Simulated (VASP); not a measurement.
Set up this calculation in VASP 6.6.1, as the native input.

| Item | Value |
| --- | --- |
| Task | single point |
| Functional | PBE |
| Potentials or basis | VASP PAW PBE potentials, release 64 (Al, Ru_pv) |
| Cutoff | 500 eV |
| k mesh | 5 × 5 × 3 |
| Occupations | gaussian, width 0.2 eV |
| Spin | no spin polarisation |
| Dipole correction | no |
| Further INCAR settings | ALGO = Normal; EDIFF = 1e-06; NBANDS = 46 |

The structure of AlRu5 lies in POSCAR:

```
AlRu5
1.0
    4.8948902199      0.0000000000      0.0000000000
   -2.4474451100      4.2390992792      0.0000000000
    0.0000000000      0.0000000000      4.5972280272
Al Ru
1 5
Direct
    0.0000000000      0.0000000000      0.0000000000
    0.5000000000      0.0000000000      0.5000000000
    0.0000000000      0.5000000000      0.5000000000
    0.5000000000      0.5000000000      0.5000000000
    0.3333333333      0.6666666667      0.0000001405
    0.6666666667      0.3333333333      0.9999998595
```

The cell was generated, and may not be a known phase.

These files were run (other wordings do the same):

INCAR

```
SYSTEM = AlRu5
ALGO = Normal
EDIFF = 1E-6
ENCUT = 500
GGA = PE
GGA_COMPAT = .FALSE.
ISIF = 2
ISMEAR = 0
LASPH = .TRUE.
LCHARG = .FALSE.
LREAL = .FALSE.
LWAVE = .FALSE.
NBANDS = 46
NELM = 120
PREC = Accurate
SIGMA = 0.2
```

KPOINTS

```
k-points
0
G
  5 5 3
  0 0 0
```

Potentials or basis: VASP PAW PBE potentials, release 64 (Al, Ru_pv).

The run is started by

```sh
$ cat potpaw_PBE.64/Al/POTCAR potpaw_PBE.64/Ru_pv/POTCAR > POTCAR
$ mpirun -np 1 vasp_std > vasp.out
```

Results of the run:

- Pressure: -0.4 GPa
- Band gap on the k mesh: zero (an odd number of electrons rules out a gap without spin polarisation)

Caveat: the k points lie up to 0.46 Å⁻¹ apart, too coarse for converged energies and pressures of a metal.

It took 33 s on 1 thread of Intel Xeon 8481C, with other jobs on the host, peak memory 0.22 GiB.
